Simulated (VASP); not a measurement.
Set up this calculation in VASP 6.6.1, as the native input.

```
Task                   : single point
Functional             : r2SCAN
Potentials or basis    : VASP PAW PBE potentials, release 64 (Hf_pv, N)
Cutoff                 : 520 eV
k mesh                 : 18 × 18 × 8
Occupations            : gaussian, width 0.1 eV
Spin                   : no spin polarisation
Dipole correction      : no
Further INCAR settings : ALGO = Normal; EDIFF = 1e-06; NBANDS = 23
```

HfN:

```xyz
4
Lattice="3.1443 0.0000 0.0000 -1.5722 2.7230 0.0000 0.0000 0.0000 5.4252" Properties=species:S:1:pos:R:3 pbc="T T T"
Hf    1.5722    0.9077    4.0689
Hf    0.0000    1.8154    1.3563
N     0.0000    0.0000    0.0000
N     0.0000    0.0000    2.7126
```

The input as run:

POSCAR

```
HfN
1.0
    3.1443010836      0.0000000000      0.0000000000
   -1.5721505418      2.7230446155      0.0000000000
    0.0000000000      0.0000000000      5.4252449651
Hf N
2 2
Direct
    0.6666666667      0.3333333333      0.7500000000
    0.3333333333      0.6666666667      0.2500000000
    0.0000000000      0.0000000000      0.0000000000
    0.0000000000      0.0000000000      0.5000000000
```

INCAR.step1

```
SYSTEM = HfN
PREC     = Accurate       ! precision mode
ENCUT    = 520            ! plane-wave cutoff, eV
ISMEAR   = 0              ! smearing method
SIGMA    = 0.1            ! smearing width, eV
LREAL    = .FALSE.        ! projectors in reciprocal space
LASPH    = .TRUE.         ! aspherical terms in the spheres
NELM     = 60             ! most SCF steps
NBANDS   = 23             ! bands
GGA      = PE             ! functional
ALGO     = Normal         ! electronic algorithm
EDIFF    = 1E-4           ! SCF threshold, eV
LWAVE    = .TRUE.         ! write WAVECAR
LCHARG   = .FALSE.        ! write CHGCAR
```

INCAR.step2

```
SYSTEM = HfN
PREC     = Accurate       ! precision mode
ENCUT    = 520            ! plane-wave cutoff, eV
EDIFF    = 1E-6           ! SCF threshold, eV
ISMEAR   = 0              ! smearing method
SIGMA    = 0.1            ! smearing width, eV
LREAL    = .FALSE.        ! projectors in reciprocal space
LASPH    = .TRUE.         ! aspherical terms in the spheres
NELM     = 60             ! most SCF steps
ALGO     = Normal         ! electronic algorithm
ISIF     = 2              ! what is computed and relaxed
LWAVE    = .FALSE.        ! write WAVECAR
LCHARG   = .TRUE.         ! write CHGCAR
METAGGA  = R2SCAN         ! meta-GGA
LMIXTAU  = .TRUE.       
LELF     = .TRUE.         ! ELF
LVHAR    = .TRUE.       
NBANDS   = 23             ! bands
ISTART   = 1
```

KPOINTS

```
regular mesh
0
G
  18 18 8
  0 0 0
```

Potentials or basis: VASP PAW PBE potentials, release 64 (Hf_pv, N).

Command:

```console
$ cat potpaw_PBE.64/Hf_pv/POTCAR potpaw_PBE.64/N/POTCAR > POTCAR
$ cp INCAR.step1 INCAR
$ mpirun -np 1 vasp_std > vasp.out
$ cp INCAR.step2 INCAR
$ mpirun -np 1 vasp_std > vasp.out
```

It gave:

The pressure is -2.6 GPa and the band gap on the k mesh is zero (bands 15 and 16 overlap by 2.44 eV).

Caveat: the PAW data sets were made with another functional, which shifts forces and pressure a little; spin-orbit coupling is left out, which moves the levels of the heavy elements.

It took 3.8 min on 1 thread of Intel(R) Xeon(R) 6975P-C (Granite Rapids), with other jobs on the host, peak memory 0.29 GiB.
